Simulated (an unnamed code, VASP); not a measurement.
## SiB: VASP beside the unnamed code

```
CELL_PARAMETERS angstrom
1.52926 0.88292 2.48959
-1.52926 0.88292 2.48959
0.00000 -1.76583 2.48959
ATOMIC_POSITIONS crystal
Si 0.00000 0.00000 0.00000
B 0.50000 0.50000 0.50000
```

Alike in both runs: functional PBE; k mesh 6 × 6 × 6; occupations gaussian, width 0.2 eV; no spin polarisation.

The unnamed code relaxed the structure, and its values are those at the end. VASP's run is a single point on that final structure, the one shown.

```csv
,VASP,unnamed code
version,VASP 6.6.1,unnamed code
potentials or method,"VASP PAW PBE potentials, release 64 (Si, B)","scalar-relativistic, plane waves, PAW"
plane-wave cutoff (eV),500,420
valence electrons in the cell,7,7
```

```csv
,VASP,unnamed code,unnamed code less VASP
gap on the k mesh at the Fermi level (eV),none,none,-
pressure (GPa),0.0,0.0,+0.03
```

A gap of «none» marks a metal or a gap that the smearing closes. With one functional, cell and mesh, what is left measures potentials, basis and numerics.

The k mesh is coarse, so the values compare programs but aren't converged.

Cost of the runs:

- unnamed code: 9.6 s of wall time on 1 thread of an Intel Xeon Platinum 8375C (Ice Lake), started by `dft run input.yaml --threads 1 --pin off --max-ram 2560MiB --backend cpu --events-out ev --progress --plain --runs-dir out`.

Each time is that of a single run on a shared host, so it is rough. The unnamed code's time covers its whole relaxation, of 13 steps. The unnamed code was a development build.
